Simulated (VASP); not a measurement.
Input of a VASP 6.6.1 run:

Contents of INCAR:

```
  ALGO = Normal
  DIPOL = 0.5 0.5 0.501
  EDIFF = 1E-6
  ENCUT = 520
  GGA = PE
  GGA_COMPAT = False
  IDIPOL = 3
  ISIF = 2
  ISMEAR = 1
  LASPH = True
  LCHARG = False
  LDIPOL = True
  LMAXMIX = 6
  LREAL = False
  LWAVE = False
  NBANDS = 35
  NELM = 200
  NELMDL = -8
  PREC = Accurate
  SIGMA = 0.1
```

KPOINTS

```
k-points
0
Gamma
  12 12 1
```

The input POSCAR:

```
La2Si2NiO2
1.0
    3.9524619559      0.0000000000      0.0000000000
   -1.9762309780      3.4229324613      0.0000000000
    0.0000000000      0.0000000000     20.3104678967
O La Si Ni
2 2 2 1
Direct
    0.3333333333      0.6666666667      0.3109820064
    0.0000000000      0.0000000000      0.4202460919
    0.6666666667      0.3333333333      0.3417276965
    0.3333333333      0.6666666667      0.4861949633
    0.3333333333      0.6666666667      0.6261694464
    0.6666666667      0.3333333333      0.6748489727
    1.0000000000      0.0000000000      0.6454843467
```

Potentials or basis: VASP PAW PBE potentials, release 64 (O, La, Si, Ni).

Launch:

```sh
$ cat potpaw_PBE.64/O/POTCAR potpaw_PBE.64/La/POTCAR potpaw_PBE.64/Si/POTCAR potpaw_PBE.64/Ni/POTCAR > POTCAR
$ mpirun -np 1 vasp_std > vasp.out
```

(1) Predict the band gap on the k mesh.

(2) What does it give for the largest force?

Answers

(1) zero (bands 26 and 27 overlap by 0.87 eV).

(2) 0.009 eV/Å.

Caveat: spin-orbit coupling is left out, which moves the levels of the heavy elements.

Cost: the PBE single point behind this (7 atoms in its input) took 9.6 min (wall time) on one MPI rank of Intel Xeon 8481C. The host was shared, so the time is rough.
